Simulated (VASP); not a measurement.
# Si23O48 (a cell with a defect) in VASP: single point with PBEsol

Aim: the single point of Si23O48 (a cell with a defect) with PBEsol.

Everything below comes from runs of VASP 6.6.1. Logs are shortened: lines on timing, memory, paths and dates and some standing lists are left out, and cuts for length are marked.

### Step 1. The cell of the first run

The cell holds a defect, 71 atoms: a = 8.389 Å, b = 8.389 Å, c = 8.036 Å, α = 90.00°, β = 90.00°, γ = 90.00°.

### Step 2. Single point, PBEsol

The input, INCAR:

```
SYSTEM = Si23O48
PREC = Accurate
ENCUT = 520
EDIFF = 1E-6
ISMEAR = -1
SIGMA = 0.05
LREAL = Auto
LASPH = .True.
NELM = 120
ALGO = Normal
ISIF = 2
LWAVE = .False.
LCHARG = .False.
GGA = PS
NELECT = 384.0
NBANDS = 231
GGA_COMPAT = .False.
```

The input, KPOINTS:

```
regular mesh
0
Gamma
  1 1 1
  0 0 0
```

The input, POSCAR:

```
Si23O48
1.0
    8.3886930000      0.0000000000      0.0000000000
    0.0000000000      8.3886930000      0.0000000000
    0.0000000000      0.0000000000      8.0356430000
Si O
23 48
Direct
    0.9983600000      0.9984900000      0.9993200000
    0.9971000000      0.9972400000      0.3287700000
    0.9974700000      0.9976000000      0.6712200000
    0.0019100000      0.5009100000      0.9996800000
    0.9989000000      0.5004000000      0.3329800000
    0.9998600000      0.5009200000      0.6663800000
    0.5007800000      0.0020400000      0.9996800000
    0.5002800000      0.9990400000      0.3329800000
    0.5008100000      0.9999800000      0.6663900000
    0.5022100000      0.5023300000      0.9995800000
    0.4566300000      0.4567900000      0.4571800000
    0.2497100000      0.2498400000      0.1605700000
    0.2373100000      0.2374300000      0.5011200000
    0.2570100000      0.2571400000      0.8274100000
    0.2601800000      0.7408500000      0.1649400000
    0.2471300000      0.7554700000      0.5003100000
    0.2610900000      0.7404800000      0.8353700000
    0.7407100000      0.2603000000      0.1649400000
    0.7553400000      0.2472600000      0.5003000000
    0.7403500000      0.2612100000      0.8353700000
    0.7465800000      0.7467000000      0.1712000000
    0.7459400000      0.7460600000      0.5017500000
    0.7467700000      0.7468900000      0.8300600000
    0.1537900000      0.1539100000      0.9966400000
    0.1504300000      0.1505500000      0.3292100000
    0.1492500000      0.1493600000      0.6691300000
    0.1445300000      0.6579800000      0.0008000000
    0.1484900000      0.6561600000      0.3332000000
    0.1487400000      0.6566300000      0.6667300000
    0.6578600000      0.1446400000      0.0008000000
    0.6560500000      0.1485800000      0.3331900000
    0.6565400000      0.1488200000      0.6667400000
    0.6559900000      0.6561000000      0.0013400000
    0.6602000000      0.6602900000      0.3358500000
    0.6616900000      0.6617800000      0.6669000000
    0.3449800000      0.3451200000      0.9986500000
    0.3407700000      0.3408900000      0.3419800000
    0.3426600000      0.3428300000      0.6447800000
    0.3433700000      0.8579900000      0.0007500000
    0.3426300000      0.8545800000      0.3308600000
    0.3428100000      0.8551000000      0.6688500000
    0.8578500000      0.3435100000      0.0007400000
    0.8544100000      0.3427800000      0.3308800000
    0.8549600000      0.3429500000      0.6688300000
    0.8458300000      0.8459700000      0.0004400000
    0.8507200000      0.8508500000      0.3341000000
    0.8519000000      0.8520400000      0.6662200000
    0.1022000000      0.4044700000      0.1674900000
    0.0942500000      0.4003100000      0.4982700000
    0.1028300000      0.4055000000      0.8305700000
    0.0969000000      0.9034700000      0.1652900000
    0.0976400000      0.9064100000      0.4994500000
    0.0968800000      0.9027600000      0.8346300000
    0.5988500000      0.3976500000      0.1600100000
    0.6223600000      0.3935300000      0.5027800000
    0.6016700000      0.3975800000      0.8477200000
    0.5943400000      0.9039900000      0.1667700000
    0.5960800000      0.9062900000      0.4999600000
    0.5945400000      0.9046100000      0.8337700000
    0.4043500000      0.1023300000      0.1674800000
    0.4002100000      0.0943900000      0.4982800000
    0.4053800000      0.1029700000      0.8305700000
    0.3975400000      0.5989800000      0.1600100000
    0.3935300000      0.6226000000      0.5027500000
    0.3974800000      0.6018000000      0.8477200000
    0.9033600000      0.0970500000      0.1652900000
    0.9063000000      0.0977900000      0.4994500000
    0.9026600000      0.0970100000      0.8346300000
    0.9038800000      0.5944800000      0.1667700000
    0.9061800000      0.5962200000      0.4999600000
    0.9045000000      0.5946800000      0.8337700000
```

Potentials or basis: VASP PAW PBE potentials, release 64 (Si, O).

The run is started by

```console
> cat potpaw_PBE.64/Si/POTCAR potpaw_PBE.64/O/POTCAR > POTCAR
> mpirun -np 1 vasp_gam > vasp.out
```

OUTCAR:

```text
SYSTEM = Si23O48
   PREC = Accurate
   ENCUT = 520
   EDIFF = 1E-6
   ISMEAR = -1
   LREAL = Auto
   LASPH = .True.
   NELM = 120
   ISIF = 2
   GGA = PS
   NELECT = 384.0

 ion  position               nearest neighbor table
   1  0.998  0.998  0.999-  68 1.75  53 1.75  51 1.76  66 1.76  45 1.81  24 1.84   3 2.64   2 2.65

   2  0.997  0.997  0.329-  46 1.74  66 1.75  51 1.75  67 1.78  52 1.78  25 1.82   1 2.65   3 2.75

   3  0.997  0.998  0.671-  47 1.73  68 1.75  53 1.75  52 1.79  67 1.79  26 1.80   1 2.64   2 2.75
[... 11 lines left out ...]
   9  0.501  1.000  0.666-  58 1.74  59 1.75  62 1.77  61 1.78  41 1.80  32 1.81   7 2.68   8 2.68

  10  0.502  0.502  1.000-  65 1.72  56 1.72  63 1.76  54 1.76  33 1.82  36 1.87  20 3.13  17 3.13
                            18 3.14  15 3.15
  11  0.457  0.457  0.457-  55 1.53  64 1.53  37 1.66  38 2.02  13 2.63  16 3.08  19 3.08
  12  0.250  0.250  0.161-  36 1.72  24 1.74  48 1.79  60 1.79  25 1.80  37 1.81  14 2.68  13 2.74

  13  0.237  0.237  0.501-  38 1.70  26 1.71  25 1.72  37 1.77  49 1.82  61 1.82  11 2.63  14 2.63
                            12 2.74
  14  0.257  0.257  0.827-  36 1.73  38 1.79  62 1.80  50 1.80  26 1.80  24 1.83  13 2.63  12 2.68
[... 53 lines left out ...]
  58  0.596  0.906  0.500-   9 1.74   8 1.75  22 1.84
  59  0.595  0.905  0.834-   7 1.75   9 1.75  23 1.84
  60  0.404  0.102  0.167-   8 1.78   7 1.78  12 1.79
  61  0.400  0.094  0.498-   8 1.76   9 1.78  13 1.82
  62  0.405  0.103  0.831-   9 1.77   7 1.79  14 1.80
  63  0.398  0.599  0.160-  15 1.66  10 1.76
  64  0.394  0.623  0.503-  11 1.53  16 1.66
  65  0.397  0.602  0.848-  17 1.63  10 1.72
  66  0.903  0.097  0.165-   2 1.75   1 1.76  18 1.93
  67  0.906  0.098  0.499-   2 1.78  19 1.78   3 1.79
  68  0.903  0.097  0.835-   3 1.75   1 1.75  20 1.94
  69  0.904  0.594  0.167-   5 1.74   4 1.76  21 1.84
  70  0.906  0.596  0.500-   6 1.74   5 1.75  22 1.84
  71  0.904  0.595  0.834-   4 1.75   6 1.75  23 1.84

  LATTYP: Found a simple tetragonal cell.
 ALAT       =     8.3886930000
 C/A-ratio  =     0.9579135868

  Lattice vectors:

 A1 = (   8.3886930000,   0.0000000000,   0.0000000000)
 A2 = (   0.0000000000,   8.3886930000,   0.0000000000)
 A3 = (   0.0000000000,   0.0000000000,   8.0356430000)

Analysis of symmetry for initial positions (statically):
=====================================================================
 Subroutine PRICEL returns:
 Original cell was already a primitive cell.

 Routine SETGRP: Setting up the symmetry group for a
 simple tetragonal supercell.

 Subroutine GETGRP returns: Found  1 space group operations
 (whereof  1 operations were pure point group operations)
 out of a pool of 16 trial point group operations.

The static configuration has the point symmetry C_1 .

Analysis of symmetry for dynamics (positions and initial velocities):
=====================================================================
 Subroutine PRICEL returns:
 Original cell was already a primitive cell.

 Routine SETGRP: Setting up the symmetry group for a
 simple tetragonal supercell.

 Subroutine GETGRP returns: Found  1 space group operations
 (whereof  1 operations were pure point group operations)
 out of a pool of 16 trial point group operations.

The dynamic configuration has the point symmetry C_1 .

 Subroutine INISYM returns: Found  1 space group operations
 (whereof  1 operations are pure point group operations),
 and found     1 'primitive' translations

----------------------------------------------------------------------------------------

                                     Primitive cell

  volume of cell :     565.4696

  direct lattice vectors                    reciprocal lattice vectors
     8.388693000  0.000000000  0.000000000     0.119208082  0.000000000  0.000000000
[... 162 lines left out ...]

  Cartesian coordinates                     Fractional coordinates (reciprocal lattice)
     0.119208082  0.000000000  0.000000000     1.000000000  0.000000000  0.000000000
     0.000000000  0.119208082  0.000000000     0.000000000  1.000000000  0.000000000
     0.000000000  0.000000000  0.124445548     0.000000000  0.000000000  1.000000000

  Length of vectors
     0.119208082  0.119208082  0.124445548

  Shift w.r.t. Gamma in fractional coordinates (k-lattice)
     0.000000000  0.000000000  0.000000000

 Subroutine IBZKPT returns following result:
 ===========================================

 Found      1 irreducible k-points:

 Following reciprocal coordinates:
            Coordinates               Weight
  0.000000  0.000000  0.000000      1.000000
   k-points           NKPTS =      1   k-points in BZ     NKDIM =      1   number of bands    NBANDS=    231
   number of dos      NEDOS =    301   number of ions     NIONS =     71
   total plane-waves  NPLWV = 245760
   dimension x,y,z NGX =    64 NGY =   64 NGZ =   60
   dimension x,y,z NGXF=   128 NGYF=  128 NGZF=  120
   ions per type =              23  48
   NGX,Y,Z   is equivalent  to a cutoff of  12.68, 12.68, 12.41 a.u.
   NGXF,Y,Z  is equivalent  to a cutoff of  25.37, 25.37, 24.83 a.u.
 SYSTEM =  Si23O48
   PREC   = accura    normal or accurate (medium, high low for compatibility)
   ISTART =      0    job   : 0-new  1-cont  2-samecut
   ICHARG =      2    charge: 1-file 2-atom 10-const
   ISPIN  =      1    spin polarized calculation?
   LNONCOLLINEAR =      F non collinear calculations
   LSORBIT =      F    spin-orbit coupling
   LASPH  =      T    aspherical Exc in radial PAW
   ENCUT  =  520.0 eV  38.22 Ry    6.18 a.u.  15.60 15.60 14.94*2*pi/ulx,y,z
   NELM   =    120;   NELMIN=  2; NELMDL= -5     # of ELM steps
   EDIFF  = 0.1E-05   stopping-criterion for ELM
   LREAL  =      T    real-space projection
   EDIFFG = 0.1E-04   stopping-criterion for IOM
   NSW    =      0    number of steps for IOM
   IBRION =     -1    ionic relax: 0-MD 1-quasi-New 2-CG
   NFREE  =      0    steps in history (QN), initial steepest desc. (CG)
   ISIF   =      2    stress and relaxation
   ISYM   =      2    0-nonsym 1-usesym 2-fastsym
   POTIM  = 0.5000    time-step for ionic-motion
   TEBEG  =    0.0;   TEEND  =   0.0 temperature during run
   PSTRESS=    0.0 pullay stress
   NELECT =     384.0000    total number of electrons
   NUPDOWN=      -1.0000    fix difference up-down
   EMIN   =  10.00;   EMAX   =-10.00  energy-range for DOS
   EFERMI =   0.00;   METHOD = LEGACY
   ISMEAR =    -1;   SIGMA  =   0.05  broadening in eV -4-tet -1-fermi 0-gaus
   EFERMI_NEDOS =   21; number of points for ismear=-14 and -15
   IALGO  =     38    algorithm
   IMIX   =      4    mixing-type and parameters
     AMIX     =   0.40;   BMIX     =  1.00
     AMIX_MAG =   1.60;   BMIX_MAG =  1.00
  volume/ion in A,a.u.               =       7.96        53.75
  Fermi-wavevector in a.u.,A,eV,Ry     =   1.438960  2.719241 28.172317  2.070607
  Thomas-Fermi vector in A             =   2.557869
   LORBIT       =      0    0 simple, 1 ext, 2 COOP (PROOUT), +10 PAW based schemes
   GGA     = PS    functional components
   LHFCALC =     F    Hartree Fock is set to
   AEXX    =    0.0000 exact exchange contribution
   IVDW    =     0    specifies the selected vdW correction
   LEPSILON=     F    determine dielectric tensor
   LRPA    =     F    only Hartree local field effects (RPA)
 non-spin polarized calculation
  energy-cutoff  :      520.00
  volume of cell :      565.47
 maximum number of plane-waves:      7619
 NGX is ok and might be reduce to    64

 number of electron     383.9999944 magnetization

 Free energy of the ion-electron system (eV)
  ---------------------------------------------------
  ext. energy  EPLUGINS =         0.00000000
  ---------------------------------------------------
  free energy    TOTEN  =      -533.38389036 eV

  energy without entropy =     -533.38389036  energy(sigma->0) =     -533.38389036

 E-fermi :   9.3359     XC(G=0): -12.4186

 val. band max:        8.0989861908   @ k =   0.0000   0.0000   0.0000
 cond. band min:      12.7946164821   @ k =   0.0000   0.0000   0.0000
 fundamental gap:      4.6956302912
 Fermi energy:         9.3359045158

 k-point     1 :       0.0000    0.0000    0.0000
  band No.  band energies     occupation
      1     -15.0672      2.00000
      2     -14.0854      2.00000
      3     -14.0193      2.00000
      4     -13.7353      2.00000
      5     -13.6298      2.00000
      6     -13.5561      2.00000
[... 196 lines left out ...]
    203      15.1928      0.00000
    204      15.2022      0.00000
 [bands above 204 left out]

------------------------ aborting loop because EDIFF is reached ----------------------------------------

  FORCE on cell =-STRESS in cart. coord.  units (eV):
  Direction    XX          YY          ZZ          XY          YZ          ZX
  --------------------------------------------------------------------------------------
  -------------------------------------------------------------------------------------
  Total       73.6424061     73.6119905     67.3613382      0.6792029      2.7987984      2.8008436
  in kB      208.6552499    208.5690715    190.8587403      1.9244245      7.9299960      7.9357907
  external PRESSURE =     202.6943539 kB  Pullay stress =       0.0000000 kB

 VOLUME and BASIS-vectors are now :
 -----------------------------------------------------------------------------
  energy-cutoff  :      520.00
  volume of cell :      565.47
      direct lattice vectors                 reciprocal lattice vectors
     8.388693000  0.000000000  0.000000000     0.119208082  0.000000000  0.000000000
     0.000000000  8.388693000  0.000000000     0.000000000  0.119208082  0.000000000
     0.000000000  0.000000000  8.035643000     0.000000000  0.000000000  0.124445548

 POSITION                                       TOTAL-FORCE (eV/Angst)
 -----------------------------------------------------------------------------------
      8.37494      8.37603      8.03018         0.010299      0.008456     -0.002308
      8.36437      8.36554      2.64188         0.017328      0.013623      0.035411
      8.36747      8.36856      5.39368         0.022195      0.019892     -0.029500
      0.01602      4.20198      8.03307         0.004971     -0.001410      0.001266
      8.37947      4.19770      2.67571        -0.000661      0.003211     -0.009656
      8.38752      4.20206      5.35479        -0.003697      0.004605      0.005061
[... 63 lines left out ...]
      7.60167      5.00151      4.01750        -0.005363      0.027127      0.000817
      7.58757      4.98859      6.69988        -0.004009      0.017581     -0.003231
 -----------------------------------------------------------------------------------
    total drift:                               -0.017168     -0.028123     -0.024812

  FREE ENERGIE OF THE ION-ELECTRON SYSTEM (eV)
  ---------------------------------------------------
  free  energy   TOTEN  =      -533.3838903573 eV

  energy  without entropy=     -533.3838903573  energy(sigma->0) =     -533.38389036
```

It took 4.7 min on 1 thread of Intel Xeon Platinum 8259CL at 2.50GHz (Skylake/Cascade Lake), shared host; peak memory 0.51 GiB.

Results:

- Free energy: -533.3839 eV
- Largest force: 0.139 eV/Å

Forces in eV/Å, atoms in the order of the input:
```
Si   0.010  0.008 -0.002
Si   0.017  0.014  0.035
Si   0.022  0.020 -0.029
Si   0.005 -0.001  0.001
Si  -0.001  0.003 -0.010
Si  -0.004  0.005  0.005
Si  -0.001  0.003  0.002
Si   0.002 -0.004 -0.011
Si   0.003 -0.003  0.003
Si  -0.001 -0.001 -0.003
Si  -0.007 -0.006  0.025
Si   0.033  0.032  0.062
Si  -0.017 -0.018 -0.044
Si   0.027  0.027 -0.013
Si  -0.075  0.082  0.013
Si  -0.001  0.027  0.003
Si  -0.081  0.086 -0.016
Si   0.084 -0.076  0.013
Si   0.026 -0.005  0.006
Si   0.087 -0.082 -0.018
Si  -0.008 -0.007 -0.050
Si  -0.007 -0.006 -0.005
Si  -0.011 -0.012  0.057
O   -0.017 -0.017 -0.009
O   -0.007 -0.007  0.009
O   -0.029 -0.029  0.003
O   -0.018 -0.012  0.001
O   -0.002 -0.005  0.000
O   -0.006 -0.008  0.002
O   -0.012 -0.018  0.001
O   -0.005 -0.001  0.000
O   -0.007 -0.004  0.003
O    0.010  0.010 -0.001
O    0.000 -0.001  0.001
O    0.010  0.011  0.002
O   -0.007 -0.007 -0.003
O   -0.040 -0.037 -0.041
O   -0.020 -0.020  0.013
O    0.008  0.011 -0.003
O   -0.005  0.013 -0.008
O   -0.006  0.006  0.006
O    0.011  0.008 -0.001
O    0.015 -0.004 -0.012
O    0.006 -0.007  0.008
O    0.000 -0.002 -0.005
O   -0.003 -0.001  0.003
O    0.006  0.005 -0.004
O    0.005 -0.006  0.008
O   -0.014 -0.018 -0.001
O    0.020 -0.006 -0.005
O    0.021 -0.022  0.000
O    0.003  0.007 -0.003
O    0.019 -0.027  0.002
O   -0.046  0.026  0.005
O    0.112 -0.076 -0.033
O   -0.036  0.026  0.031
O    0.012 -0.006  0.003
O    0.029 -0.006  0.001
O    0.018 -0.005 -0.002
O   -0.007  0.008  0.009
O   -0.020 -0.014  0.000
O   -0.004  0.020 -0.005
O    0.024 -0.043  0.005
O   -0.081  0.107 -0.033
O    0.023 -0.034  0.031
O   -0.024  0.021  0.000
O    0.007  0.001 -0.004
O   -0.029  0.022  0.002
O   -0.004  0.012  0.003
O   -0.005  0.027  0.001
O   -0.004  0.018 -0.003
```

Caveat: the k points lie up to 0.78 Å⁻¹ apart; the cell carries a net charge on a neutralising background, which shifts energy and pressure; the cell is charged against a uniform background, so pressure and absolute levels hang on convention; the PAW data sets were made with another functional, which shifts forces and pressure a little.
